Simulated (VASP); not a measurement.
A run of VASP 6.6.1 is set up as follows.

INCAR

```
SYSTEM = Tl
  PREC = Accurate
  ENCUT = 520
  EDIFF = 1E-6
  ISMEAR = 0
  SIGMA = 0.1
  LREAL = .False.
  LASPH = .True.
  NELM = 60
  ALGO = Fast
  ISIF = 2
  LWAVE = .False.
  LCHARG = .False.
  GGA = PS
  NBANDS = 20
```

File KPOINTS:

```
regular mesh
0
Gamma
  12 12 8
  0 0 0
```

POSCAR

```
Tl
1.0
    3.4559983565      0.0000000000      0.0000000000
   -1.7279991783      2.9929823722      0.0000000000
    0.0000000000      0.0000000000      5.5250000000
Tl
2
Direct
    0.3347656527      0.6766667256      0.2234895928
    0.6666666667      0.3333333333      0.7500000000
```

Potentials or basis: VASP PAW PBE potentials, release 64 (Tl_d).

The run is started by

```bash
$ cat potpaw_PBE.64/Tl_d/POTCAR > POTCAR
$ mpirun -np 1 vasp_std > vasp.out
```

Problem. Estimate the band gap on the k mesh.

Solution. Zero (bands 13 and 14 overlap by 5.42 eV).

Problem. What does it give for the pressure?

Solution. 0.3 GPa.

Forces on the atoms (eV/Å):
```
Tl   0.004 -0.010  0.424
Tl  -0.004  0.010 -0.424
```

Caveat: the cell differs from its parent crystal (one atom moved); the PAW data sets were made with another functional, which shifts forces and pressure a little; spin-orbit coupling is left out, which moves the levels of the heavy elements.

The PBEsol single point behind this (2 atoms in its input) took 6.9 min on one MPI rank of Intel Xeon 8481C. The host was shared, so the time is rough.
